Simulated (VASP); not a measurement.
Mg2CdSe3:

```
Mg Cd Se
1.0
     0.00885   -3.95934   -0.03660
     7.92328   -0.01770   -0.11255
    -2.10479    2.06184    8.46731
Mg Cd Se
4 2 6
Direct
  0.65297 0.34560 0.34621
  0.71417 0.83337 0.34640
  0.30873 0.16917 0.65514
  0.32967 0.65934 0.67330
  0.97019 0.00723 0.01047
  0.00528 0.50335 0.98841
  0.80416 0.39049 0.64396
  0.84405 0.93081 0.66596
  0.52852 0.26088 0.01223
  0.48506 0.73507 0.99051
  0.20002 0.07831 0.34617
  0.15719 0.58638 0.32124
```

| Property | Result |
| --- | --- |
| Program | VASP 6.6.1 |
| Task | relaxation of cell and atoms |
| Functional | PBE |
| Potentials or basis | VASP PAW PBE potentials, release 64 (Mg, Cd, Se) |
| Cutoff | 600 eV |
| k mesh | 4 × 2 × 4 |
| Occupations | gaussian, width 0.1 eV |
| Spin | no spin polarisation |

At the start: pressure 1.0 GPa; volume 22.01 Å³/atom.

Problem. Where does the relaxation end?

Solution. Over 15 steps the energy falls by 44.6 meV/atom and the volume is 22.02 Å³/atom (+0.1 %); space group P1 (No. 1, to 0.1 Å) before, C2/c (No. 15, to 0.1 Å).

The path:
| step | energy change (eV) | largest force (eV/Å) | pressure (GPa) | volume (Å³) |
| --- | --- | --- | --- | --- |
| 1 | 0.0000 | 1.1170 | 1.03 | 264.09 |
| 2 | -0.2570 | 0.6680 | -0.59 | 269.55 |
| 3 | -0.3443 | 0.4263 | -1.96 | 275.29 |
| 4 | -0.4549 | 0.2762 | 0.06 | 265.06 |
| 5 | -0.4554 | 0.2737 | 0.22 | 264.35 |
| 6 | -0.4786 | 0.2104 | 0.16 | 264.32 |
| 7 | -0.5006 | 0.1992 | 0.08 | 264.24 |
| 8 | -0.5127 | 0.1473 | -0.14 | 264.97 |
| 9 | -0.5214 | 0.1245 | -0.49 | 266.31 |
| 10 | -0.5279 | 0.1039 | -0.01 | 264.11 |
| 11 | -0.5281 | 0.0987 | 0.11 | 263.63 |
| 12 | -0.5305 | 0.0758 | 0.08 | 263.73 |
| 13 | -0.5336 | 0.0669 | 0.01 | 264.00 |
| 14 | -0.5349 | 0.0491 | -0.02 | 264.10 |
| 15 | -0.5358 | 0.0238 | -0.06 | 264.25 |

Final structure:
```yaml
crystal:
  lattice:
    - [-0.00093, -3.97469, -0.00049]
    - [7.93629, 0.00213, -0.00058]
    - [-1.98441, 1.98784, 8.37753]
  atoms:
    - { symbol: Mg, position: [0.67167, 0.33411, 0.33351] }
    - { symbol: Mg, position: [0.66888, 0.83399, 0.33352] }
    - { symbol: Mg, position: [0.33260, 0.16589, 0.66647] }
    - { symbol: Mg, position: [0.33067, 0.66574, 0.66667] }
    - { symbol: Cd, position: [0.99885, 0.99992, 0.99990] }
    - { symbol: Cd, position: [0.99857, 0.50025, 0.00005] }
    - { symbol: Se, position: [0.82933, 0.41426, 0.65996] }
    - { symbol: Se, position: [0.82992, 0.91480, 0.66086] }
    - { symbol: Se, position: [0.51554, 0.25056, 0.00076] }
    - { symbol: Se, position: [0.48196, 0.74940, 0.99928] }
    - { symbol: Se, position: [0.17270, 0.08516, 0.33880] }
    - { symbol: Se, position: [0.16930, 0.58591, 0.34020] }
```

Run time: the PBE cell relaxation behind this (12 atoms in its input) took 67 min of wall time on one MPI rank of Intel Xeon 8259CL. The command was `mpirun -np 1 vasp_std > vasp.out`. The host was shared with other jobs, which can slow a run.
